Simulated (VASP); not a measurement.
# Ba (Im-3m) in VASP: notebook

Runs on Ba. Level: r2SCAN. Tasks: relaxation of cell and atoms, single point.

Program: VASP 6.6.1. These are calculated values, not measurements. Logs are shortened: lines on timing, memory, paths and dates and some standing lists are left out, and cuts for length are marked.

## (1) The cell of the first run

It takes space group Im-3m (No. 229, cubic). Conventional cell: a = 5.077 Å, b = 5.077 Å, c = 5.077 Å, α = 90.00°, β = 90.00°, γ = 90.00°. Ba (site symmetry m-3m) has 14 Ba at 4.40 to 5.08 Å within 5.8 Å.

## (2) Relaxation of cell and atoms, r2SCAN

The input, POSCAR:

```
Ba
1.0
    2.5384039319      2.5384039319      2.5384039319
   -2.5384039319      2.5384039319      2.5384039319
   -2.5384039319     -2.5384039319      2.5384039319
Ba
1
Direct
    0.0000000000      0.0000000000      0.0000000000
```

The input, INCAR.step1:

```
PREC = Accurate
ENCUT = 550
ISMEAR = -1
SIGMA = 0.1
LREAL = F
LASPH = T
NELM = 120
GGA = PE
ALGO = Normal
EDIFF = 1E-5
LWAVE = T
LCHARG = F
GGA_COMPAT = F
IBRION = 2
ISIF = 3
EDIFFG = -0.005
NELMIN = 4
NSW = 100
```

The input, INCAR.step2:

```
PREC = Accurate
ENCUT = 550
EDIFF = 1E-7
ISMEAR = -1
SIGMA = 0.1
LREAL = F
LASPH = T
NELM = 120
ALGO = Normal
ISIF = 3
LWAVE = F
LCHARG = F
METAGGA = R2SCAN
LMIXTAU = T
IBRION = 2
NSW = 80
EDIFFG = -0.02
ISTART = 1
GGA_COMPAT = F
NELMIN = 4
```

The input, KPOINTS:

```
Automatic mesh
0
Gamma
  6 6 6
```

Potentials or basis: VASP PAW PBE potentials, release 64 (Ba_sv).

Command:

```console
cat potpaw_PBE.64/Ba_sv/POTCAR > POTCAR
cp INCAR.step1 INCAR
mpirun -np 1 vasp_std > vasp.out
cp INCAR.step2 INCAR
mpirun -np 1 vasp_std > vasp.out
```

OUTCAR:

```text
PREC = Accurate
   ENCUT = 550
   EDIFF = 1E-7
   ISMEAR = -1
   LREAL = F
   LASPH = T
   NELM = 120
   ISIF = 3
   METAGGA = R2SCAN
   IBRION = 2
   NSW = 80
   EDIFFG = -0.02
   ISTART = 1
   NELMIN = 4

 ion  position               nearest neighbor table
   1  0.000  0.000  0.000-

  LATTYP: Found a body centered cubic cell.
 ALAT       =     5.0768078638

  Lattice vectors:

 A1 = (   2.5384039319,  -2.5384039319,  -2.5384039319)
 A2 = (   2.5384039319,   2.5384039319,   2.5384039319)
 A3 = (  -2.5384039319,  -2.5384039319,   2.5384039319)

Analysis of symmetry for initial positions (statically):
=====================================================================
 Subroutine PRICEL returns:
 Original cell was already a primitive cell.

 Routine SETGRP: Setting up the symmetry group for a
 body centered cubic supercell.

 Subroutine GETGRP returns: Found 48 space group operations
 (whereof 48 operations were pure point group operations)
 out of a pool of 48 trial point group operations.

The static configuration has the point symmetry O_h .

Analysis of symmetry for dynamics (positions and initial velocities):
=====================================================================
 Subroutine PRICEL returns:
 Original cell was already a primitive cell.

 Routine SETGRP: Setting up the symmetry group for a
 body centered cubic supercell.

 Subroutine GETGRP returns: Found 48 space group operations
 (whereof 48 operations were pure point group operations)
 out of a pool of 48 trial point group operations.

The dynamic configuration has the point symmetry O_h .

 Subroutine INISYM returns: Found 48 space group operations
 (whereof 48 operations are pure point group operations),
 and found     1 'primitive' translations

----------------------------------------------------------------------------------------

                                     Primitive cell

  volume of cell :      65.4248

  direct lattice vectors                    reciprocal lattice vectors
     2.538403932  2.538403932  2.538403932     0.196974167  0.000000000  0.196974167
    -2.538403932  2.538403932  2.538403932    -0.196974167  0.196974167  0.000000000
    -2.538403932 -2.538403932  2.538403932     0.000000000 -0.196974167  0.196974167

  length of vectors
     4.396644580  4.396644580  4.396644580     0.278563538  0.278563538  0.278563538

  position of ions in fractional coordinates (direct lattice)
     0.000000000  0.000000000  0.000000000

  ion indices of the primitive-cell ions
   primitive index   ion index
                 1           1

----------------------------------------------------------------------------------------

 KPOINTS: Automatic mesh

Automatic generation of k-mesh.
 Grid dimensions read from file:
 generate k-points for:    6    6    6

 Generating k-lattice:

  Cartesian coordinates                     Fractional coordinates (reciprocal lattice)
     0.032829028  0.000000000  0.032829028     0.166666667  0.000000000  0.000000000
    -0.032829028  0.032829028  0.000000000     0.000000000  0.166666667  0.000000000
     0.000000000 -0.032829028  0.032829028     0.000000000  0.000000000  0.166666667

  Length of vectors
     0.046427256  0.046427256  0.046427256

  Shift w.r.t. Gamma in fractional coordinates (k-lattice)
     0.000000000  0.000000000  0.000000000

 Subroutine IBZKPT returns following result:
 ===========================================

 Found     16 irreducible k-points:

 Following reciprocal coordinates:
            Coordinates               Weight
  0.000000  0.000000  0.000000      1.000000
[... 35 lines left out ...]
   EDIFFG = -.2E-01   stopping-criterion for IOM
   NSW    =     80    number of steps for IOM
   IBRION =      2    ionic relax: 0-MD 1-quasi-New 2-CG
   NFREE  =      1    steps in history (QN), initial steepest desc. (CG)
   ISIF   =      3    stress and relaxation
   ISYM   =      2    0-nonsym 1-usesym 2-fastsym
   POTIM  = 0.5000    time-step for ionic-motion
   TEBEG  =    0.0;   TEEND  =   0.0 temperature during run
   PSTRESS=    0.0 pullay stress
   NELECT =      10.0000    total number of electrons
   NUPDOWN=      -1.0000    fix difference up-down
   EMIN   =  10.00;   EMAX   =-10.00  energy-range for DOS
   EFERMI =   0.00;   METHOD = LEGACY
   ISMEAR =    -1;   SIGMA  =   0.10  broadening in eV -4-tet -1-fermi 0-gaus
   EFERMI_NEDOS =   21; number of points for ismear=-14 and -15
   IALGO  =     38    algorithm
   IMIX   =      4    mixing-type and parameters
     AMIX     =   0.40;   BMIX     =  1.00
     AMIX_MAG =   1.60;   BMIX_MAG =  1.00
  volume/ion in A,a.u.               =      65.42       441.51
  Fermi-wavevector in a.u.,A,eV,Ry     =   0.875308  1.654092 10.424289  0.766164
  Thomas-Fermi vector in A             =   1.994960
   LORBIT       =      0    0 simple, 1 ext, 2 COOP (PROOUT), +10 PAW based schemes
   METAGGA = R2SCAN    functional components
   LHFCALC =     F    Hartree Fock is set to
   AEXX    =    0.0000 exact exchange contribution
   IVDW    =     0    specifies the selected vdW correction
   LEPSILON=     F    determine dielectric tensor
   LRPA    =     F    only Hartree local field effects (RPA)
 conjugate gradient relaxation of ions
 non-spin polarized calculation
  energy-cutoff  :      550.00
  volume of cell :       65.42
 maximum number of plane-waves:      1961
 NGX is ok and might be reduce to    36

--------------------------------------- Ionic step        1  -------------------------------------------

 number of electron      10.0000000 magnetization

 Free energy of the ion-electron system (eV)
  ---------------------------------------------------
  ext. energy  EPLUGINS =         0.00000000
  ---------------------------------------------------
  free energy    TOTEN  =       -26.45357160 eV

  energy without entropy =      -26.40960383  energy(sigma->0) =      -26.43158771

------------------------ aborting loop because EDIFF is reached ----------------------------------------

  FORCE on cell =-STRESS in cart. coord.  units (eV):
  Direction    XX          YY          ZZ          XY          YZ          ZX
  --------------------------------------------------------------------------------------
  -------------------------------------------------------------------------------------
  Total        0.0234006      0.0234006      0.0234006      0.0000000      0.0000000      0.0000000
  in kB        0.5730544      0.5730544      0.5730544      0.0000000      0.0000000      0.0000000
  external PRESSURE =       0.5730544 kB  Pullay stress =       0.0000000 kB

 VOLUME and BASIS-vectors are now :
 -----------------------------------------------------------------------------
  energy-cutoff  :      550.00
  volume of cell :       65.42
      direct lattice vectors                 reciprocal lattice vectors
     2.538403932  2.538403932  2.538403932     0.196974167  0.000000000  0.196974167
    -2.538403932  2.538403932  2.538403932    -0.196974167  0.196974167  0.000000000
    -2.538403932 -2.538403932  2.538403932     0.000000000 -0.196974167  0.196974167

 POSITION                                       TOTAL-FORCE (eV/Angst)
 -----------------------------------------------------------------------------------
      0.00000      0.00000      0.00000        -0.000000     -0.000000      0.000000
 -----------------------------------------------------------------------------------
    total drift:                                0.000000      0.000000      0.000000

  FREE ENERGIE OF THE ION-ELECTRON SYSTEM (eV)
  ---------------------------------------------------
  free  energy   TOTEN  =       -26.4535715983 eV

  energy  without entropy=      -26.4096038297  energy(sigma->0) =      -26.43158771

--------------------------------------- Ionic step        2  -------------------------------------------

 number of electron       9.9999999 magnetization

 Free energy of the ion-electron system (eV)
  ---------------------------------------------------
  ext. energy  EPLUGINS =         0.00000000
  ---------------------------------------------------
  free energy    TOTEN  =       -26.45362891 eV

  energy without entropy =      -26.40965312  energy(sigma->0) =      -26.43164102

 E-fermi :   1.6190     XC(G=0):  -7.6895

 val. band max:        1.4714328086   @ k =   0.5000   0.3333   0.1667
 cond. band min:       1.6412697592   @ k =   0.3333   0.3333   0.3333
 fundamental gap:      0.1698369506
 Fermi energy:         1.6190089821

 k-point     1 :       0.0000    0.0000    0.0000
  band No.  band energies     occupation
      1     -28.3964      2.00000
      2     -12.9492      2.00000
      3     -12.9492      2.00000
      4     -12.9492      2.00000
      5      -1.2722      2.00000
      6       3.6829      0.00000
      7       3.6829      0.00000
      8       3.6829      0.00000
      9       4.9809      0.00000
[... 169 lines left out ...]
 k-point    16 :       0.5000    0.5000    0.5000
  band No.  band energies     occupation
      1     -28.3291      2.00000
      2     -13.2314      2.00000
      3     -13.2314      2.00000
      4     -13.2314      2.00000
      5       1.0282      1.99458
      6       1.0282      1.99458
      7       6.0838      0.00000
      8       6.0838      0.00000
      9       6.0838      0.00000

------------------------ aborting loop because EDIFF is reached ----------------------------------------

  FORCE on cell =-STRESS in cart. coord.  units (eV):
  Direction    XX          YY          ZZ          XY          YZ          ZX
  --------------------------------------------------------------------------------------
  -------------------------------------------------------------------------------------
  Total        0.0115801      0.0115801      0.0115801      0.0000000     -0.0000000      0.0000000
  in kB        0.2826250      0.2826250      0.2826250      0.0000000     -0.0000000      0.0000000
  external PRESSURE =       0.2826250 kB  Pullay stress =       0.0000000 kB

 VOLUME and BASIS-vectors are now :
 -----------------------------------------------------------------------------
  energy-cutoff  :      550.00
  volume of cell :       65.65
      direct lattice vectors                 reciprocal lattice vectors
     2.541269557  2.541269557  2.541269557     0.196752052  0.000000000  0.196752052
    -2.541269557  2.541269557  2.541269557    -0.196752052  0.196752052  0.000000000
    -2.541269557 -2.541269557  2.541269557     0.000000000 -0.196752052  0.196752052

 POSITION                                       TOTAL-FORCE (eV/Angst)
 -----------------------------------------------------------------------------------
     -2.54127      2.54127      2.54127         0.000000      0.000000      0.000000
 -----------------------------------------------------------------------------------
    total drift:                                0.000000      0.000000      0.000000

  FREE ENERGIE OF THE ION-ELECTRON SYSTEM (eV)
  ---------------------------------------------------
  free  energy   TOTEN  =       -26.4536289105 eV

  energy  without entropy=      -26.4096531241  energy(sigma->0) =      -26.43164102

 reached required accuracy - stopping structural energy minimisation
```

It took 2.6 min on 1 thread of Intel Xeon 8481C, shared host; peak memory 0.22 GiB.

What came out:

| Item | Value |
| --- | --- |
| Free energy | -26.4536 eV |
| Relaxed volume | 65.65 Å³/atom |
| Relaxed cell | a = 4.402 Å, b = 4.402 Å, c = 4.402 Å, α = 70.53°, β = 109.47°, γ = 70.53° |
| Space group after relaxing (to 0.1 Å) | Im-3m (No. 229) |
| Energy gained by relaxing | 0.1 meV/atom |
| Ionic steps | 2 |
| Pressure after relaxing | 0.0 GPa |
| Band gap on the k mesh | zero (bands 5 and 6 overlap by 0.81 eV) |

Final structure:
```
Ba
1.0
     2.54127    2.54127    2.54127
    -2.54127    2.54127    2.54127
    -2.54127   -2.54127    2.54127
Ba
1
Direct
  0.00000 0.00000 0.00000
```

Levels at points of the mesh, in eV from the Fermi level:
```csv
k point,band 2,band 3,band 4,band 5,band 6,band 7,band 8,band 9
"(0.00, 0.00, 0.00)",-14.57,-14.57,-14.57,-2.89,2.06,2.06,2.06,3.36
"(0.50, 0.00, 0.00)",-14.98,-14.70,-14.57,-0.88,0.86,1.06,3.39,3.94
"(0.50, 0.50, 0.50)",-14.85,-14.85,-14.85,-0.59,-0.59,4.46,4.46,4.46
```

Caveat: the PAW data sets were made with another functional, which shifts forces and pressure a little; spin-orbit coupling is left out, which moves the levels of the heavy elements.

## (3) Single point, r2SCAN

POSCAR is that of step 2.

The input, INCAR.step1:

```
ALGO = Normal
EDIFF = 1E-5
ENCUT = 550
GGA = PE
GGA_COMPAT = F
ISMEAR = -1
LASPH = T
LCHARG = F
LREAL = F
LWAVE = T
NBANDS = 11
NELM = 120
PREC = Accurate
SIGMA = 0.1
```

The input, INCAR.step2:

```
ALGO = Normal
EDIFF = 1E-6
ENCUT = 550
GGA_COMPAT = F
ISIF = 2
ISMEAR = -1
ISTART = 1
LASPH = T
LCHARG = T
LELF = T
LMIXTAU = T
LREAL = F
LVHAR = T
LWAVE = F
METAGGA = R2SCAN
NBANDS = 11
NELM = 120
PREC = Accurate
SIGMA = 0.1
```

The input, KPOINTS:

```
k-points
0
Gamma
  6 6 6
```

Potentials or basis: VASP PAW PBE potentials, release 64 (Ba_sv).

Command:

```console
cat potpaw_PBE.64/Ba_sv/POTCAR > POTCAR
cp INCAR.step1 INCAR
mpirun -np 1 vasp_std > vasp.out
cp INCAR.step2 INCAR
mpirun -np 1 vasp_std > vasp.out
```

OUTCAR:

```text
EDIFF = 1E-6
   ENCUT = 550
   ISIF = 2
   ISMEAR = -1
   ISTART = 1
   LASPH = T
   LREAL = F
   METAGGA = R2SCAN
   NELM = 120
   PREC = Accurate

 ion  position               nearest neighbor table
   1  0.000  0.000  0.000-

  LATTYP: Found a body centered cubic cell.
 ALAT       =     5.0768078638

  Lattice vectors:

 A1 = (   2.5384039319,  -2.5384039319,  -2.5384039319)
 A2 = (   2.5384039319,   2.5384039319,   2.5384039319)
 A3 = (  -2.5384039319,  -2.5384039319,   2.5384039319)

Analysis of symmetry for initial positions (statically):
=====================================================================
 Subroutine PRICEL returns:
 Original cell was already a primitive cell.

 Routine SETGRP: Setting up the symmetry group for a
 body centered cubic supercell.

 Subroutine GETGRP returns: Found 48 space group operations
 (whereof 48 operations were pure point group operations)
 out of a pool of 48 trial point group operations.

The static configuration has the point symmetry O_h .

Analysis of symmetry for dynamics (positions and initial velocities):
=====================================================================
 Subroutine PRICEL returns:
 Original cell was already a primitive cell.

 Routine SETGRP: Setting up the symmetry group for a
 body centered cubic supercell.

 Subroutine GETGRP returns: Found 48 space group operations
 (whereof 48 operations were pure point group operations)
 out of a pool of 48 trial point group operations.

The dynamic configuration has the point symmetry O_h .

 Subroutine INISYM returns: Found 48 space group operations
 (whereof 48 operations are pure point group operations),
 and found     1 'primitive' translations

----------------------------------------------------------------------------------------

[... 104 lines left out ...]
  Thomas-Fermi vector in A             =   1.994960
   LORBIT       =      0    0 simple, 1 ext, 2 COOP (PROOUT), +10 PAW based schemes
   METAGGA = R2SCAN    functional components
   LHFCALC =     F    Hartree Fock is set to
   AEXX    =    0.0000 exact exchange contribution
   IVDW    =     0    specifies the selected vdW correction
   LEPSILON=     F    determine dielectric tensor
   LRPA    =     F    only Hartree local field effects (RPA)
 non-spin polarized calculation
  energy-cutoff  :      550.00
  volume of cell :       65.42
 maximum number of plane-waves:      1961
 NGX is ok and might be reduce to    36

 number of electron      10.0000000 magnetization

 Free energy of the ion-electron system (eV)
  ---------------------------------------------------
  ext. energy  EPLUGINS =         0.00000000
  ---------------------------------------------------
  free energy    TOTEN  =       -26.45356849 eV

  energy without entropy =      -26.40959544  energy(sigma->0) =      -26.43158197

 E-fermi :   1.6305     XC(G=0):  -7.6999

 val. band max:        1.4846769095   @ k =   0.5000   0.3333   0.1667
 cond. band min:       1.6493336191   @ k =   0.3333   0.3333   0.3333
 fundamental gap:      0.1646567096
 Fermi energy:         1.6304958938

 k-point     1 :       0.0000    0.0000    0.0000
  band No.  band energies     occupation
      1     -28.3791      2.00000
      2     -12.9300      2.00000
      3     -12.9300      2.00000
      4     -12.9300      2.00000
      5      -1.2619      2.00000
      6       3.6984      0.00000
      7       3.6984      0.00000
      8       3.6984      0.00000
      9       5.0000      0.00000
     10       5.0000      0.00000
     11       8.7792      0.00000
[... 197 lines left out ...]
 k-point    16 :       0.5000    0.5000    0.5000
  band No.  band energies     occupation
      1     -28.3109      2.00000
      2     -13.2152      2.00000
      3     -13.2152      2.00000
      4     -13.2152      2.00000
      5       1.0348      1.99484
      6       1.0348      1.99484
      7       6.1124      0.00000
      8       6.1124      0.00000
      9       6.1125      0.00000
     10       6.4996      0.00000
     11       6.4997      0.00000

------------------------ aborting loop because EDIFF is reached ----------------------------------------

  FORCE on cell =-STRESS in cart. coord.  units (eV):
  Direction    XX          YY          ZZ          XY          YZ          ZX
  --------------------------------------------------------------------------------------
  -------------------------------------------------------------------------------------
  Total        0.0189862      0.0189862      0.0189862      0.0000000     -0.0000000      0.0000000
  in kB        0.4649511      0.4649511      0.4649511      0.0000000     -0.0000000      0.0000000
  external PRESSURE =       0.4649511 kB  Pullay stress =       0.0000000 kB

 VOLUME and BASIS-vectors are now :
 -----------------------------------------------------------------------------
  energy-cutoff  :      550.00
  volume of cell :       65.42
      direct lattice vectors                 reciprocal lattice vectors
     2.538403932  2.538403932  2.538403932     0.196974167  0.000000000  0.196974167
    -2.538403932  2.538403932  2.538403932    -0.196974167  0.196974167  0.000000000
    -2.538403932 -2.538403932  2.538403932     0.000000000 -0.196974167  0.196974167

 POSITION                                       TOTAL-FORCE (eV/Angst)
 -----------------------------------------------------------------------------------
      0.00000      0.00000      0.00000        -0.000000      0.000000      0.000000
 -----------------------------------------------------------------------------------
    total drift:                                0.000000      0.000000      0.000000

  FREE ENERGIE OF THE ION-ELECTRON SYSTEM (eV)
  ---------------------------------------------------
  free  energy   TOTEN  =       -26.4535684901 eV

  energy  without entropy=      -26.4095954428  energy(sigma->0) =      -26.43158197
```

OSZICAR.step1:

```text
N       E                     dE             d eps       ncg     rms          rms(c)
DAV:   1     0.586759689649E+02    0.58676E+02   -0.43397E+03   352   0.779E+02
DAV:   2     0.837151733986E+00   -0.57839E+02   -0.56818E+02   414   0.145E+02
DAV:   3    -0.183510121864E+01   -0.26723E+01   -0.26558E+01   476   0.320E+01
DAV:   4    -0.192097553366E+01   -0.85874E-01   -0.85622E-01   461   0.544E+00
DAV:   5    -0.192376941878E+01   -0.27939E-02   -0.27937E-02   489   0.797E-01    0.156E+00
DAV:   6    -0.192422359200E+01   -0.45417E-03   -0.31345E-03   434   0.534E-01    0.933E-01
DAV:   7    -0.192531747533E+01   -0.10939E-02   -0.67569E-03   409   0.888E-01    0.453E-02
DAV:   8    -0.192550867308E+01   -0.19120E-03   -0.33355E-04   502   0.117E-01    0.292E-02
DAV:   9    -0.192551634274E+01   -0.76697E-05   -0.75456E-06   302   0.258E-02
   1 F= -.19255163E+01 E0= -.19004654E+01  d E =-.501018E-01
```

Run time: 38 s. Hardware: 1 thread of Intel Xeon (Emerald Rapids), shared host; peak memory 0.21 GiB.

Results:

```yaml
Free_energy: -26.4536 eV
Pressure: 0.0 GPa
Band_gap_on_the_k_mesh: zero (bands 5 and 6 overlap by 0.81 eV)
```

Caveat: the PAW data sets were made with another functional, which shifts forces and pressure a little; spin-orbit coupling is left out, which moves the levels of the heavy elements.

The gap in the log of VASP goes by the Fermi energy; the results here count the filled bands.